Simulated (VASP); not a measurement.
Runs of VASP 6.6.1 on HgPt. The structure is that of space group P4/mmm (No. 123), or close to it. The cells are those of the table. 

```tsv
cell	gap on the mesh (eV)	pressure (GPa)
a = 2.971, b = 2.971, c = 3.850 Å, 2 atoms	none	-0.9
a = 2.971, b = 2.971, c = 3.800 Å, 2 atoms	none	1.8
a = 2.971, b = 2.971, c = 3.825 Å, 2 atoms	none	0.4
a = 2.971, b = 2.971, c = 3.812 Å, 2 atoms	none	(b)
a = 2.971, b = 2.971, c = 3.787 Å, 2 atoms	none	(a)
```

Alike in all rows: task single point; level LDA; potentials or basis VASP PAW LDA potentials, release 64 (Hg, Pt); no spin polarisation; k mesh 12 × 12 × 9; cutoff (eV) 500; smearing methfessel-paxton 0.1 eV.

Question: Estimate the missing entries.

Answer: (a) 2.5; (b) 1.1.

Caveats: spin-orbit coupling is left out, which moves the levels of the heavy elements.

A k mesh can miss the band edges, and the runs leave out spin-orbit coupling on Hg, Pt.

A gap of «none» marks levels without a gap at the run's occupations.

Time and hardware: 5 timed runs behind this (LDA single point; inputs of 2 atoms) needed 36 to 62 s of wall time each (median 40 s), on one MPI rank of Intel Xeon (Emerald Rapids) or Intel Xeon 8481C. Launch command: `mpirun -np 1 vasp_std > vasp.out`. The hosts were shared with other jobs.
